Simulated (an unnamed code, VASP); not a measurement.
## InSe2 in VASP and in the unnamed code

```
In Se
1.0
     4.03640    0.00000    0.00000
     0.00000    4.03640    0.00000
     0.00000    0.00000    8.73639
In Se
2 4
Direct
  0.00000 0.50000 0.70359
  0.50000 0.00000 0.29641
  0.00000 0.50000 0.36578
  0.50000 0.00000 0.63422
  0.00000 0.00000 0.00000
  0.50000 0.50000 0.00000
```

Alike in both runs: task single point; functional PBE; k mesh 12 × 12 × 6; occupations gaussian, width 0.15 eV; no spin polarisation.

|  | VASP | unnamed code |
| --- | --- | --- |
| version | VASP 6.6.1 | unnamed code |
| potentials or method | VASP PAW PBE potentials, release 64 (In_d, Se) | scalar-relativistic, plane waves, PAW |
| plane-wave cutoff (eV) | 500 | 420 |
| valence electrons in the cell | 50 | 90 |

VASP gave:

| Item | Value |
| --- | --- |
| gap on the k mesh at the Fermi level (eV) | none |
| pressure (GPa) | -1.0 |
| traceless stress, the component that is largest in VASP (GPa) | 4.76 |
| rms of the force components (eV/Å) | 0.121 |

**Question.** Which values does the unnamed code return?

**Answer.** gap on the k mesh at the Fermi level (eV): none; pressure (GPa): -1.1; traceless stress, the component that is largest in VASP (GPa): 4.76; rms of the force components (eV/Å): 0.122.

Atom by atom the forces differ by 0.001 eV/Å (rms over components). A gap of «none» marks a metal or a gap that the smearing closes. VASP's potentials hold 50 valence electrons a cell and the unnamed code's 90, so a difference there can come from the potentials and not from the codes.

Cost of the runs:

|  | VASP | unnamed code |
| --- | --- | --- |
| wall time | not given | 7.4 s |
| run on | 1 core | 4 threads |
| processor | virtual AMD Turin | Intel Xeon 6975P-C (Granite Rapids) |
| launch command | `mpirun -np 1 vasp_std > vasp.out` | `dft run input.yaml --threads 4 --pin off --max-ram 8192MiB --backend cpu --events-out ev --progress --plain --runs-dir out` |

Each run was timed once on a shared host, so it is rough. A run may also have computed things that aren't shown. The unnamed code was a development build. These times show the scale of the cost.
